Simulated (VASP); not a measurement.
Set up this calculation in VASP 6.6.1, as the native input.

* Task: single point
* Functional: PBE
* Dispersion: D3(BJ)
* Potentials or basis: VASP PAW PBE potentials, release 64 (Sn_d, O)
* Cutoff: 520 eV
* k mesh: 9 × 9 × 1
* Occupations: gaussian, width 0.02 eV
* Spin: no spin polarisation
* Dipole correction: yes
* Further INCAR settings: ALGO = Normal; EDIFF = 1e-06; NBANDS = 20; NELMDL = -8

The structure of SnO2 lies in POSCAR:

```
SnO2
1.0
    3.3870000000      0.0000000000      0.0000000000
   -1.6935000000      2.9332280426      0.0000000000
    0.0000000000      0.0000000000     32.0000000000
Sn O
1 2
Direct
    0.0000000000      0.0000000000      0.5000000000
    0.3333333333      0.6666666667      0.5339375000
    0.6666666667      0.3333333333      0.4660625000
```

These files were run (other wordings do the same):

INCAR

```
PREC = Accurate
ENCUT = 520
EDIFF = 1E-6
ISMEAR = 0
SIGMA = 0.02
LREAL = False
LASPH = True
NELM = 120
ALGO = Normal
ISIF = 2
LWAVE = False
LCHARG = False
LDIPOL = True
IDIPOL = 3
DIPOL = 0.5 0.5 0.500
GGA = PE
IVDW = 12
NBANDS = 20
GGA_COMPAT = False
NELMDL = -8
```

KPOINTS

```
regular mesh
0
Gamma
  9 9 1
```

Potentials or basis: VASP PAW PBE potentials, release 64 (Sn_d, O).

Command:

```bash
$ cat potpaw_PBE.64/Sn_d/POTCAR potpaw_PBE.64/O/POTCAR > POTCAR
$ mpirun -np 1 vasp_std > vasp.out
```

Results of the run:

```yaml
Largest_force: 1.432 eV/Å
Band_gap_on_the_k_mesh: 1.76 eV (least direct gap 2.08 eV)
Dispersion_energy_per_atom: -0.104 eV
```

Caveat: spin-orbit coupling is left out, which moves the levels of the heavy elements.

Run time: 2.1 min on 1 thread of Intel Xeon 8481C, on a shared host, peak memory 0.49 GiB.
